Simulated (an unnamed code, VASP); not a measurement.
Two plane-wave programs on HfO2

```
Hf O
1.0
     3.57682    0.00000    0.00000
     0.00000    3.57682    0.00000
     0.00000    0.00000    5.33274
Hf O
2 4
Direct
  0.50000 0.50000 0.50000
  0.00000 0.00000 0.00000
  0.00000 0.50000 0.69616
  0.50000 0.00000 0.80384
  0.50000 0.00000 0.30384
  0.00000 0.50000 0.19616
```

Change from the starting cell: strain +0.000 along x and y, +0.025 along z, atoms carried along.

Alike in both runs: task single point; functional r2SCAN; k mesh 6 × 6 × 6; occupations gaussian, width 0.05 eV; no spin polarisation.

```csv
,VASP,unnamed code
version,VASP 6.6.1,unnamed code
potentials or method,"VASP PAW PBE potentials, release 64 (Hf_pv, O)","scalar-relativistic, plane waves, PAW"
plane-wave cutoff (eV),520,500
valence electrons in the cell,44,76
```

```tsv
	VASP	unnamed code	unnamed code less VASP
gap on the k mesh at the Fermi level (eV)	5.09	5.12	+0.029
least direct gap on the mesh (eV)	5.15	5.17	+0.023
pressure (GPa)	-9.0	-5.6	+3.37
traceless stress, the component that is largest in VASP (GPa)	-5.12	-5.19	-0.073
rms of the force components (eV/Å)	0.148	0.114	-0.0341
```

VASP's potentials were made for PBE, not for r2SCAN. Atom by atom the forces differ by 0.034 eV/Å (rms over components). VASP's potentials hold 44 valence electrons a cell and the unnamed code's 76, so a difference there can come from the potentials and not from the codes.

Spin-orbit coupling is off throughout.

Time and hardware:

- unnamed code: 6.5 s of wall time on 2 threads of an Intel Xeon Platinum 8375C (Ice Lake), started by `dft run input.yaml --threads 2 --pin off --max-ram 5120MiB --backend cpu --events-out ev --progress --plain --runs-dir out`.

Each run was timed once on a host shared with other jobs, which can slow it. A run may also have computed things that aren't shown. The unnamed code was a development build.
